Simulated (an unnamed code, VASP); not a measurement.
**One calculation of Si2Mo, two programs**

```
Si Mo
1.0
    -1.63046    1.63046    3.83082
     1.63046   -1.63046    3.83082
     1.63046    1.63046   -3.83082
Si Mo
2 1
Direct
  0.33510 0.33510 0.00000
  0.66490 0.66490 0.00000
  0.00000 0.00000 0.00000
```

Alike in both runs: task single point; functional PBE; k mesh 22 × 22 × 22; occupations gaussian, width 0.15 eV; no spin polarisation.

```csv
,VASP,unnamed code
version,VASP 6.6.1,unnamed code
potentials or method,"VASP PAW PBE potentials, release 64 (Si, Mo_sv)","scalar-relativistic, plane waves, PAW"
plane-wave cutoff (eV),520,420
valence electrons in the cell,22,22
```

VASP gave:

```
gap on the k mesh at the Fermi level (eV)                     : none
pressure (GPa)                                                : 1.3
traceless stress, the component that is largest in VASP (GPa) : 10.91
rms of the force components (eV/Å)                            : 0.014
```

**Question.** What did the unnamed code give for the same quantities?

**Answer.** gap on the k mesh at the Fermi level (eV): none; pressure (GPa): 1.1; traceless stress, the component that is largest in VASP (GPa): 10.93; rms of the force components (eV/Å): 0.014.

Atom by atom the forces differ by 0.000 eV/Å (rms over components). A gap of «none» marks a metal or a gap that the smearing closes. With one functional, cell and mesh, what is left measures potentials, basis and numerics.

How long it took:

- unnamed code: 24 s of wall time on 1 thread of an Arm Neoverse V2, started by `dft run input.yaml --threads 1 --pin off --max-ram 2560MiB --backend cpu --events-out ev --progress --plain --runs-dir out`.

Each run was timed once on a shared host, so it is rough. A run may also have computed things that aren't shown. The unnamed code was a development build.
